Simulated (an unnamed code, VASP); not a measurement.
# Ag: VASP beside the unnamed code

```
Ag
1.0
     2.90531    0.00000    0.00000
    -1.45266    2.51608    0.00000
     0.00000    0.00000   10.06623
Ag
4
Direct
  0.33333 0.66667 0.25000
  0.66667 0.33333 0.75000
  0.00000 0.00000 0.00000
  0.00000 0.00000 0.50000
```

Change from the starting cell: volume scaled by 1.02, crystal datasets.

Alike in both runs: task electric field gradients; functional LDA; k mesh 14 × 14 × 4; occupations fermi-dirac, width 0.08 eV; no spin polarisation.

```csv
,VASP,unnamed code
version,VASP 6.6.1,unnamed code
potentials or method,"VASP PAW LDA potentials, release 64 (Ag), cutoff 520 eV","all-electron PAW with datasets made for the crystal, scalar-relativistic"
```

|  | VASP | unnamed code | unnamed code less VASP |
| --- | --- | --- | --- |
| pressure (GPa) | -12.3 | -12.5 | -0.15 |
| traceless stress, the component that is largest in VASP (GPa) | -2.18 | -2.15 | +0.033 |
| size of Vzz on the site where it differs most (V/Å²) | 9.4 | 4.0 | -5.48 |

LDA's correlation is that of Perdew and Zunger in VASP and of Perdew and Wang (1992) in the unnamed code. The unnamed code ran all-electron here, and VASP with PAW potentials.

Cost of the runs:

|  | VASP | unnamed code |
| --- | --- | --- |
| wall time | not given | 17 s |
| run on | 1 core | 1 thread |
| processor | Intel Xeon Platinum 8259CL (Skylake/Cascade Lake) | Arm Neoverse V2 |
| launch command | `mpirun -np 1 vasp_std > vasp.out` | `dft run input.yaml --threads 1 --pin off --max-ram 6144MiB --backend cpu --events-out ev --progress --plain --runs-dir out` |

Each time is that of a single run on a shared host, so it is rough. A time includes anything else that the run computed. The unnamed code was a development build. These times show the scale of the cost.
